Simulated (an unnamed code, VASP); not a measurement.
**Two plane-wave programs on SnSe**

INCAR

```
ALGO     = Normal         # electronic algorithm
EDIFF    = 1E-6           # SCF threshold, eV
ENCUT    = 520            # plane-wave cutoff, eV
GGA      = PE             # functional
ISIF     = 2              # what is computed and relaxed
ISMEAR   = 0              # smearing method
IVDW     = 12             # dispersion correction
LASPH    = True           # aspherical terms in the spheres
LCHARG   = False          # write CHGCAR
LREAL    = False          # projectors in reciprocal space
LWAVE    = False          # write WAVECAR
NBANDS   = 28             # bands
NELM     = 60             # most SCF steps
PREC     = Accurate       # precision mode
SIGMA    = 0.03           # smearing width, eV
```

Contents of KPOINTS:

```
k-points
0
Gamma
  8 8 6
```

The input POSCAR:

```
SnSe
1.0
    4.2220108060      0.0000000000      0.0000000000
    0.0000000000      4.2220108060      0.0000000000
    0.0000000000      0.0000000000      5.9710971824
Sn Se
2 2
Direct
    0.5000000000      0.0000000000      0.3100442236
    0.0000000000      0.5000000000      0.6899557764
    0.5000000000      0.0000000000      0.7499352227
    0.0000000000      0.5000000000      0.2500647773
```

Input for the unnamed code:

```yaml
crystal:
  lattice:
    - [4.222010806, 0.0, 0.0]
    - [0.0, 4.222010806, 0.0]
    - [0.0, 0.0, 5.9710971824]
  atoms:
    - { symbol: Sn, position: [0.5, 0.0, 0.3100442236] }
    - { symbol: Sn, position: [0.0, 0.5, 0.6899557764] }
    - { symbol: Se, position: [0.5, 0.0, 0.7499352227] }
    - { symbol: Se, position: [0.0, 0.5, 0.2500647773] }
basis:
  ecutwfc: 420
kpoints:
  mp_grid: { grid: [8, 8, 6] }
hamiltonian:
  xc: pbe
  dispersion: d3bj
scf:
  occupations: { method: gaussian, width: 0.03 }
output:
  forces: true
  stress: true
  eigenvalues: true
```

Alike in both runs: task single point; functional PBE; dispersion D3(BJ); k mesh 8 × 8 × 6; occupations gaussian, width 0.03 eV; no spin polarisation.

|  | VASP | unnamed code |
| --- | --- | --- |
| version | VASP 6.6.1 | unnamed code |
| potentials or method | VASP PAW PBE potentials, release 64 (Sn_d, Se) | scalar-relativistic, plane waves, PAW |
| plane-wave cutoff (eV) | 520 | 420 |
| valence electrons in the cell | 40 | 60 |

```csv
,VASP,unnamed code,unnamed code less VASP
gap on the k mesh at the Fermi level (eV),0.43,0.44,+0.006
least direct gap on the mesh (eV),0.62,0.62,0.000
pressure (GPa),3.2,3.2,-0.04
"traceless stress, the component that is largest in VASP (GPa)",3.68,3.63,-0.050
rms of the force components (eV/Å),0.566,0.557,-0.0095
```

Atom by atom the forces differ by 0.010 eV/Å (rms over components). VASP's potentials hold 40 valence electrons a cell and the unnamed code's 60, so a difference there can come from the potentials and not from the codes.

Time and hardware:

|  | unnamed code | VASP |
| --- | --- | --- |
| wall time | 14 s | not given |
| run on | 1 thread | 1 core |
| processor | Arm Neoverse V1 | Intel Xeon Platinum 8259CL (Skylake/Cascade Lake) |
| launch command | `dft run input.yaml --threads 1 --pin off --max-ram 2048MiB --backend cpu --events-out ev --progress --plain --runs-dir out` | `mpirun -np 1 vasp_std > vasp.out` |

Each run was timed once on a shared host, so it is rough. A run may also have computed things that aren't shown. The unnamed code was a development build.
